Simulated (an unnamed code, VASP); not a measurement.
Given: the input of a run of VASP 6.6.1 on Cr.

The input INCAR:

```
PREC = Accurate
ENCUT = 520
EDIFF = 1E-7
ISMEAR = -1
SIGMA = 0.05
LREAL = F
LASPH = T
NELM = 150
ALGO = Normal
ISIF = 2
LWAVE = F
LCHARG = T
ISPIN = 2
MAGMOM = 3 3
LORBIT = 11
NUPDOWN = 6.0
LMAXMIX = 4
GGA = PS
LELF = T
LVHAR = T
NBANDS = 23
```

The input KPOINTS:

```
regular mesh
0
Gamma
  9 9 5
```

The input POSCAR:

```
Cr
1.0
    2.7140000000      0.0000000000      0.0000000000
   -1.3570000000      2.3503929459      0.0000000000
    0.0000000000      0.0000000000      4.4100000000
Cr
2
Direct
    0.6666666667      0.3333333333      0.7500000000
    0.3333333333      0.6666666667      0.2500000000
```

Potentials or basis: VASP PAW PBE potentials, release 64 (Cr_pv).

Launch:

```bash
$ cat potpaw_PBE.64/Cr_pv/POTCAR > POTCAR
$ mpirun -np 1 vasp_std > vasp.out
```

Question: Translate it to the unnamed code. Potentials there: unnamed-code PAW.

Answer: As run (the cutoff follows the program's own potentials):

The input input.yaml:

```yaml
crystal:
  lattice:
    - [2.714, 0.0, 0.0]
    - [-1.357, 2.3503929459, 0.0]
    - [0.0, 0.0, 4.41]
  atoms:
    - { symbol: Cr, position: [0.6666666667, 0.3333333333, 0.75], spin: 3.0 }
    - { symbol: Cr, position: [0.3333333333, 0.6666666667, 0.25], spin: 3.0 }
hamiltonian:
  xc: pbesol
  pseudopotentials: { kind: paw }
magnetization:
  spin_polarized: true
  initial_magnetization: 6.0
  spin_locking: { lock_magnetization: hard }
kpoints:
  mp_grid: { grid: [9, 9, 5] }
scf:
  occupations: { method: fermi_dirac, width: 0.05 }
  lower_state_search: "off"
output:
  forces: true
  stress: true
  eigenvalues: true
```

Potentials or basis: unnamed-code PAW.

Command:

```bash
$ dft run input.yaml --threads 2 --pin off --max-ram 5632MiB --backend cpu --events-out ev --progress --plain --runs-dir out
```

Both were run:

|  | VASP | unnamed code | unnamed code less VASP |
| --- | --- | --- | --- |
| pressure (GPa) | 0.7 | 0.8 | +0.20 |
| traceless stress, the component that is largest in VASP (GPa) | -2.18 | -2.21 | -0.026 |
| net moment per atom (μB) | 3.00 | 3.00 | 0.000 |
| size of the moment on the site where the two differ most (μB) | 2.73 | 2.70 | -0.033 |

VASP's potentials were made for PBE, not for PBEsol. Site moments also hang on the region over which each program counts them. The functional is the same, so the differences come from potentials, cutoffs and numerics. VASP's potentials hold 24 valence electrons a cell and the unnamed code's 28, so a difference there can come from the potentials and not from the codes.

Cost of the runs:

|  | VASP | unnamed code |
| --- | --- | --- |
| wall time | not given | 1.5 s |
| run on | 1 core | 2 threads |
| processor | Intel Xeon Platinum 8559C (Emerald Rapids) | Arm Neoverse V1 |
| launch command | `mpirun -np 1 vasp_std > vasp.out` | `dft run input.yaml --threads 2 --pin off --max-ram 5632MiB --backend cpu --events-out ev --progress --plain --runs-dir out` |

Each time is that of a single run on a host shared with other jobs, which can slow it. A time includes anything else that the run computed. The unnamed code was a development build.
